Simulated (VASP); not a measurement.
Wanted: the native input for a VASP 6.6.1 run.

```yaml
Task: single point
Functional: PBE-based screened hybrid with 40 % exact exchange
Potentials_or_basis: VASP PAW PBE potentials, release 64 (Hf_pv, N)
Cutoff: 520 eV
k_mesh: 4 × 4 × 4
Occupations: fermi-dirac, width 0.05 eV
Spin: no spin polarisation
Dipole_correction: no
Grid_for_exact_exchange_PRECFOCK: Normal
Share_of_exact_exchange: 0.4
Further_INCAR_settings: ALGO = Normal; EDIFF = 1e-07; NBANDS = 20
Screening_parameter: 0.2 1/Å
```

Crystal: Hf2N.

```
Hf N
1.0
     0.00000    3.08652    3.08652
     3.08652    0.00000    3.08652
     3.08652    3.08652    0.00000
Hf N
2 1
Direct
  0.25000 0.25000 0.25000
  0.00000 0.00000 0.00000
  0.75000 0.75000 0.75000
```

The input as run:

POSCAR

```
Hf2N
1.0
    0.0000000000      3.0865200000      3.0865200000
    3.0865200000      0.0000000000      3.0865200000
    3.0865200000      3.0865200000      0.0000000000
Hf N
2 1
Direct
    0.2500000000      0.2500000000      0.2500000000
    0.0000000000      0.0000000000      0.0000000000
    0.7500000000      0.7500000000      0.7500000000
```

INCAR.step1

```
SYSTEM = Hf2N
PREC     = Accurate       ! precision mode
ENCUT    = 520            ! plane-wave cutoff, eV
EDIFF    = 1E-5           ! SCF threshold, eV
ISMEAR   = -1             ! smearing method
SIGMA    = 0.05           ! smearing width, eV
LREAL    = .False.        ! projectors in reciprocal space
LASPH    = .True.         ! aspherical terms in the spheres
NELM     = 80             ! most SCF steps
ALGO     = Normal         ! electronic algorithm
ISIF     = 2              ! what is computed and relaxed
LWAVE    = .True.         ! write WAVECAR
LCHARG   = .False.        ! write CHGCAR
GGA      = PE             ! functional
NBANDS   = 20             ! bands
```

INCAR.step2

```
SYSTEM = Hf2N
PREC     = Accurate       ! precision mode
ENCUT    = 520            ! plane-wave cutoff, eV
EDIFF    = 1E-7           ! SCF threshold, eV
ISMEAR   = -1             ! smearing method
SIGMA    = 0.05           ! smearing width, eV
LREAL    = .False.        ! projectors in reciprocal space
LASPH    = .True.         ! aspherical terms in the spheres
NELM     = 80             ! most SCF steps
ALGO     = Normal         ! electronic algorithm
ISIF     = 2              ! what is computed and relaxed
LWAVE    = .False.        ! write WAVECAR
LCHARG   = .False.        ! write CHGCAR
GGA      = PE             ! functional
LHFCALC  = .True.         ! exact exchange
AEXX     = 0.4            ! exact-exchange fraction
HFSCREEN = 0.2            ! screening, 1/A
PRECFOCK = Normal       
ISTART   = 1            
NBANDS   = 20             ! bands
```

KPOINTS

```
regular mesh
0
Gamma
  4 4 4
  0 0 0
```

Potentials or basis: VASP PAW PBE potentials, release 64 (Hf_pv, N).

The run is started by

```sh
$ cat potpaw_PBE.64/Hf_pv/POTCAR potpaw_PBE.64/N/POTCAR > POTCAR
$ cp INCAR.step1 INCAR
$ mpirun -np 1 vasp_std > vasp.out
$ cp INCAR.step2 INCAR
$ mpirun -np 1 vasp_std > vasp.out
```

It gave:

| Property | Result |
| --- | --- |
| Pressure | -3.6 GPa |
| Band gap on the k mesh | zero (an odd number of electrons rules out a gap without spin polarisation) |

Caveat: the k points lie up to 0.44 Å⁻¹ apart, too coarse for converged energies and pressures of a metal; the PAW data sets were made with another functional, which shifts forces and pressure a little; spin-orbit coupling is left out, which moves the levels of the heavy elements.

It took 51 min on 1 thread of Intel(R) Xeon(R) Platinum 8259CL CPU @ 2.50GHz (Skylake/Cascade Lake), with other jobs on the host, peak memory 0.3 GiB.
